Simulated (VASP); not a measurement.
Crystal: ZrH2Br.

```xyz
8
Lattice="3.3416 0.0000 0.0000 -1.6708 2.8939 0.0000 0.0000 0.0000 11.8106" Properties=species:S:1:pos:R:3 pbc="T T T"
Zr    1.6708    0.9646    8.7441
Zr    0.0000    1.9293    2.8388
H     1.6708    0.9646    4.5251
H     0.0000    0.0000    7.2971
H     0.0000    0.0000    1.3918
H     0.0000    1.9293   10.4304
Br    1.6708    0.9646   11.8072
Br    0.0000    1.9293    5.9019
```

The cell was generated, and may not be a known phase.

* Program: VASP 6.6.1
* Task: relaxation of cell and atoms
* Functional: PBE
* Potentials or basis: VASP PAW PBE potentials, release 64 (Zr_sv, H, Br)
* Cutoff: 600 eV
* k mesh: 6 × 6 × 2
* Occupations: gaussian, width 0.1 eV
* Spin: no spin polarisation

At the start: pressure -6.9 GPa; volume 14.28 Å³/atom.

Problem. Where does the relaxation end?

Solution. Over 19 steps the energy falls by 762.7 meV/atom and the volume is 13.22 Å³/atom (-7.4 %); space group P6_3mc (No. 186, to 0.1 Å) before and after.

The path:
```tsv
step	energy change (eV)	largest force (eV/Å)	pressure (GPa)	volume (Å³)
1	0.0000	2.1043	-6.93	114.21
2	-1.7007	2.3611	-1.46	104.09
3	-2.3537	2.2643	14.85	91.31
4	-2.4464	2.3336	9.45	94.38
5	-3.5948	1.8628	7.35	96.09
6	-5.4598	0.8678	3.31	100.99
7	-5.5903	0.6166	2.48	102.78
8	-5.9931	0.3847	-0.85	106.72
9	-6.0260	0.2793	-1.69	108.48
10	-6.0263	0.2915	-1.61	108.27
11	-6.0518	0.2324	0.39	105.74
12	-6.0522	0.2249	0.67	105.40
13	-6.0732	0.1775	0.55	105.27
14	-6.0896	0.1156	0.35	105.00
15	-6.0966	0.1107	-0.21	105.78
16	-6.0972	0.1090	-0.42	106.09
17	-6.1004	0.0391	0.33	105.34
18	-6.1004	0.0464	0.25	105.42
19	-6.1019	0.0249	0.04	105.74
```

Final structure:
```yaml
crystal:
  lattice:
    - [3.51611, 0.00000, 0.00000]
    - [-1.75806, 3.04504, 0.00000]
    - [0.00000, 0.00000, 9.87597]
  atoms:
    - { symbol: Zr, position: [0.66667, 0.33333, 0.72224] }
    - { symbol: Zr, position: [0.33333, 0.66667, 0.22224] }
    - { symbol: H, position: [0.66667, 0.33333, 0.28519] }
    - { symbol: H, position: [0.00000, 0.00000, 0.72587] }
    - { symbol: H, position: [0.00000, 0.00000, 0.22587] }
    - { symbol: H, position: [0.33333, 0.66667, 0.78519] }
    - { symbol: Br, position: [0.66667, 0.33333, 0.00776] }
    - { symbol: Br, position: [0.33333, 0.66667, 0.50776] }
```

Caveat: the k points lie up to 0.34 Å⁻¹ apart in the final cell, too coarse for converged energies and pressures of a metal; a cell axis changed by over 15 % at a fixed basis, so the end point is rough.

Cost: the PBE cell relaxation behind this (8 atoms in its input) took 9.4 min of wall time on one MPI rank of Intel Xeon Platinum 8488C (Sapphire Rapids). Command: `mpirun -np 1 vasp_std > vasp.out`. The host was shared, so the time is rough.
